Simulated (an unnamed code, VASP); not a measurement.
One calculation of HfC3, two programs

The input INCAR:

```
PREC = Accurate ; ENCUT = 600
EDIFF = 1E-7 ; ISMEAR = 0
SIGMA = 0.1 ; LREAL = False
LASPH = True ; NELM = 80
ALGO = Normal ; ISIF = 3
LWAVE = False ; LCHARG = False
GGA = PE ; IBRION = 2
NSW = 90 ; EDIFFG = -0.04
```

The input KPOINTS:

```
regular mesh
0
Gamma
  6 6 6
```

POSCAR

```
HfC3
1.0
   -1.7719384700      1.7719384700      4.4051862000
    1.7719384700     -1.7719384700      4.4051862000
    1.7719384700      1.7719384700     -4.4051862000
Hf C
1 3
Direct
    0.0000000000      0.0000000000      0.0000000000
    0.7500000000      0.2500000000      0.5000000000
    0.2500000000      0.7500000000      0.5000000000
    0.5000000000      0.5000000000      0.0000000000
```

Input for the unnamed code:

```yaml
crystal:
  lattice:
    - [-1.77193847, 1.77193847, 4.4051862]
    - [1.77193847, -1.77193847, 4.4051862]
    - [1.77193847, 1.77193847, -4.4051862]
  atoms:
    - { symbol: Hf, position: [0.0, 0.0, 0.0] }
    - { symbol: C, position: [0.75, 0.25, 0.5] }
    - { symbol: C, position: [0.25, 0.75, 0.5] }
    - { symbol: C, position: [0.5, 0.5, 0.0] }
basis:
  ecutwfc: 420
kpoints:
  mp_grid: { grid: [6, 6, 6] }
hamiltonian:
  xc: pbe
scf:
  occupations: { method: gaussian, width: 0.1 }
  lower_state_search: "off"
output:
  forces: true
  stress: true
  eigenvalues: true
relax:
  adjacent_minimum: "off"
  f_tol: 0.04
  max_steps: 70
  cell: { stress_tol: 0.4 }
```

Change from the starting cell: species swapped into the CdHg3 type (I4/mmm, No. 139).

Alike in both runs: task relaxation of cell and atoms; functional PBE; k mesh 6 × 6 × 6; occupations gaussian, width 0.1 eV; no spin polarisation.

|  | VASP | unnamed code |
| --- | --- | --- |
| version | VASP 6.6.1 | unnamed code |
| potentials or method | VASP PAW PBE potentials, release 64 (Hf_pv, C), cutoff 600 eV | scalar-relativistic, plane waves, PAW |
| valence electrons in the cell | 22 | 38 |

```csv
,VASP,unnamed code,unnamed code less VASP
"gap on the k mesh at the Fermi level, each at its own relaxed structure (eV)",none,none,-
relaxed volume (Å³/atom),9.71,9.76,+0.051
relaxed cell length with the largest relative difference (Å),4.469,4.480,+0.0115
```

A gap of «none» marks a metal or a gap that the smearing closes. VASP's potentials hold 22 valence electrons a cell and the unnamed code's 38, so a difference there can come from the potentials and not from the codes.

The k mesh is coarse, so the values compare programs but aren't converged. Spin-orbit coupling is off throughout. Noted on VASP's run: the volume moved by over 15 %.

Run times:

- unnamed code: 7.3 s of wall time on 1 thread of an AMD EPYC 9R45 (Zen 5), started by `dft run input.yaml --threads 1 --pin off --max-ram 2048MiB --backend cpu --events-out ev --progress --plain --runs-dir out`.

Each run was timed once on a host shared with other jobs, which can slow it. The unnamed code's time covers its whole relaxation, of 7 steps. The unnamed code was a development build. These times show the scale of the cost.
